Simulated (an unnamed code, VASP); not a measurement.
## B: VASP beside the unnamed code

Contents of POSCAR:

```
B
1.0
   -1.2429643298      1.2429643298      1.2429643298
    1.2429643298     -1.2429643298      1.2429643298
    1.2429643298      1.2429643298     -1.2429643298
B
1
Direct
    0.0000000000      0.0000000000      0.0000000000
```

The input INCAR.step1:

```
ALGO = Normal ; EDIFF = 1E-4
ENCUT = 600 ; GGA = PE
ISMEAR = 0 ; LASPH = True
LCHARG = False ; LREAL = False
LWAVE = True ; NELM = 100
PREC = Accurate ; SIGMA = 0.1
```

INCAR.step2

```
ALGO = Normal ; EDIFF = 1E-6
EDIFFG = -0.04 ; ENCUT = 600
IBRION = 2 ; ISIF = 3
ISMEAR = 0 ; ISTART = 1
LASPH = True ; LCHARG = False
LMIXTAU = True ; LREAL = False
LWAVE = False ; METAGGA = R2SCAN
NELM = 100 ; NSW = 90
PREC = Accurate ; SIGMA = 0.1
```

Contents of KPOINTS:

```
k-points
0
Gamma
  10 10 10
```

Input for the unnamed code:

```yaml
crystal:
  lattice:
    - [-1.2429643298, 1.2429643298, 1.2429643298]
    - [1.2429643298, -1.2429643298, 1.2429643298]
    - [1.2429643298, 1.2429643298, -1.2429643298]
  atoms:
    - { symbol: B, position: [0.0, 0.0, 0.0] }
basis:
  ecutwfc: 500
kpoints:
  mp_grid: { grid: [10, 10, 10] }
hamiltonian:
  xc: r2scan
scf:
  occupations: { method: gaussian, width: 0.1 }
  lower_state_search: "off"
output:
  forces: true
  stress: true
  eigenvalues: true
relax:
  adjacent_minimum: "off"
  f_tol: 0.04
  max_steps: 70
  cell: { stress_tol: 0.4 }
```

Alike in both runs: task relaxation of cell and atoms; functional r2SCAN; k mesh 10 × 10 × 10; occupations gaussian, width 0.1 eV; no spin polarisation.

```csv
,VASP,unnamed code
version,VASP 6.6.1,unnamed code
potentials or method,"VASP PAW PBE potentials, release 64 (B), cutoff 600 eV","scalar-relativistic, plane waves, PAW"
valence electrons in the cell,3,3
```

|  | VASP | unnamed code | unnamed code less VASP |
| --- | --- | --- | --- |
| gap on the k mesh at the Fermi level, each at its own relaxed structure (eV) | none | none | - |
| relaxed volume (Å³/atom) | 6.04 | 6.04 | -0.005 |
| relaxed cell length with the largest relative difference (Å) | 1.987 | 1.987 | -0.0005 |

VASP's potentials were made for PBE, not for r2SCAN. A gap of «none» marks a metal or a gap that the smearing closes.

Noted on VASP's run: the volume moved by over 15 %.
